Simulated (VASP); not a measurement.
# CdS (Greenockite) (P6_3mc) in VASP: notebook, part 2 of 2

VASP 6.6.1. Earlier steps stand in the parts before.

## Step 3: Single point, r2SCAN

POSCAR

```
CdS
1.0
    4.1646212284      0.0000000000      0.0000000000
   -2.0823106142      3.6066677809      0.0000000000
    0.0000000000      0.0000000000      6.7659754677
Cd S
2 2
Direct
    0.3333333333      0.6666666667     -0.0009650866
    0.6666666667      0.3333333333      0.4990349134
    0.3333333333      0.6666666667      0.3759650866
    0.6666666667      0.3333333333      0.8759650866
```

INCAR.step1

```
  PREC = Accurate
  ENCUT = 550
  ISMEAR = 0
  SIGMA = 0.01
  LREAL = F
  LASPH = T
  NELM = 120
  NBANDS = 26
  GGA = PE
  ALGO = Normal
  EDIFF = 1E-5
  LWAVE = T
  LCHARG = F
  GGA_COMPAT = F
```

INCAR.step2

```
  PREC = Accurate
  ENCUT = 550
  EDIFF = 1E-6
  ISMEAR = 0
  SIGMA = 0.01
  LREAL = F
  LASPH = T
  NELM = 120
  ALGO = Normal
  ISIF = 2
  LWAVE = F
  LCHARG = F
  METAGGA = R2SCAN
  LMIXTAU = T
  NBANDS = 26
  ISTART = 1
  GGA_COMPAT = F
```

KPOINTS

```
regular mesh
0
Gamma
  6 6 2
```

Potentials or basis: VASP PAW PBE potentials, release 64 (Cd, S).

The run is started by

```sh
$ cat potpaw_PBE.64/Cd/POTCAR potpaw_PBE.64/S/POTCAR > POTCAR
$ cp INCAR.step1 INCAR
$ mpirun -np 1 vasp_std > vasp.out
$ cp INCAR.step2 INCAR
$ mpirun -np 1 vasp_std > vasp.out
```

OUTCAR:

```text
PREC = Accurate
   ENCUT = 550
   EDIFF = 1E-6
   ISMEAR = 0
   LREAL = F
   LASPH = T
   NELM = 120
   ISIF = 2
   METAGGA = R2SCAN
   ISTART = 1

 ion  position               nearest neighbor table
   1  0.333  0.667  0.999-   4 2.54   4 2.54   4 2.54   3 2.55
   2  0.667  0.333  0.499-   3 2.54   3 2.54   3 2.54   4 2.55
   3  0.333  0.667  0.376-   2 2.54   2 2.54   2 2.54   1 2.55
   4  0.667  0.333  0.876-   1 2.54   1 2.54   1 2.54   2 2.55

  LATTYP: Found a hexagonal cell.
 ALAT       =     4.1646212284
 C/A-ratio  =     1.6246316523

  Lattice vectors:

 A1 = (   4.1646212284,   0.0000000000,   0.0000000000)
 A2 = (  -2.0823106142,   3.6066677809,   0.0000000000)
 A3 = (   0.0000000000,   0.0000000000,   6.7659754677)

Analysis of symmetry for initial positions (statically):
=====================================================================
 Subroutine PRICEL returns:
 Original cell was already a primitive cell.

 Routine SETGRP: Setting up the symmetry group for a
 hexagonal supercell.
[... 159 lines left out ...]
  free energy    TOTEN  =       -59.38014991 eV

  energy without entropy =      -59.38014991  energy(sigma->0) =      -59.38014991

 E-fermi :   0.9002     XC(G=0):  -9.6088

 val. band max:        0.8438082518   @ k =   0.0000   0.0000   0.0000
 cond. band min:       2.4707523270   @ k =   0.0000   0.0000   0.0000
 fundamental gap:      1.6269440752
 Fermi energy:         0.9001505761

 k-point     1 :       0.0000    0.0000    0.0000
  band No.  band energies     occupation
      1     -11.8841      2.00000
      2     -11.4704      2.00000
      3      -7.0166      2.00000
      4      -7.0119      2.00000
      5      -7.0119      2.00000
      6      -6.9256      2.00000
[... 395 lines left out ...]
     25      10.6105      0.00000
     26      10.6105      0.00000

------------------------ aborting loop because EDIFF is reached ----------------------------------------

  FORCE on cell =-STRESS in cart. coord.  units (eV):
  Direction    XX          YY          ZZ          XY          YZ          ZX
  --------------------------------------------------------------------------------------
  -------------------------------------------------------------------------------------
  Total        0.1658464      0.1658464      0.1612969      0.0000000      0.0000000      0.0000000
  in kB        2.6145956      2.6145956      2.5428727      0.0000000      0.0000000      0.0000000
  external PRESSURE =       2.5906880 kB  Pullay stress =       0.0000000 kB

 VOLUME and BASIS-vectors are now :
 -----------------------------------------------------------------------------
  energy-cutoff  :      550.00
  volume of cell :      101.63
      direct lattice vectors                 reciprocal lattice vectors
     4.164621228  0.000000000  0.000000000     0.240117875  0.138632120  0.000000000
    -2.082310614  3.606667781  0.000000000     0.000000000  0.277264240  0.000000000
     0.000000000  0.000000000  6.765975468     0.000000000  0.000000000  0.147798348

 POSITION                                       TOTAL-FORCE (eV/Angst)
 -----------------------------------------------------------------------------------
     -0.00000      2.40445      6.75945         0.000000     -0.000000      0.001281
      2.08231      1.20222      3.37646        -0.000000      0.000000      0.001281
     -0.00000      2.40445      2.54377         0.000000     -0.000000     -0.001281
      2.08231      1.20222      5.92676        -0.000000      0.000000     -0.001281
 -----------------------------------------------------------------------------------
    total drift:                               -0.000000     -0.000000      0.003412

  FREE ENERGIE OF THE ION-ELECTRON SYSTEM (eV)
  ---------------------------------------------------
  free  energy   TOTEN  =       -59.3801499054 eV

  energy  without entropy=      -59.3801499054  energy(sigma->0) =      -59.38014991
```

It took 99 s on 1 thread of Intel Xeon Platinum 8375C at 2.90GHz (Ice Lake), shared host; peak memory 0.25 GiB.

What came out:

```
Free energy            : -59.3801 eV
Pressure               : 0.3 GPa
Band gap on the k mesh : 1.63 eV, direct
```

Caveat: the k points lie up to 0.46 Å⁻¹ apart; the PAW data sets were made with another functional, which shifts forces and pressure a little. r2SCAN opens gaps a little over a GGA but as a rule still falls short of measured ones.
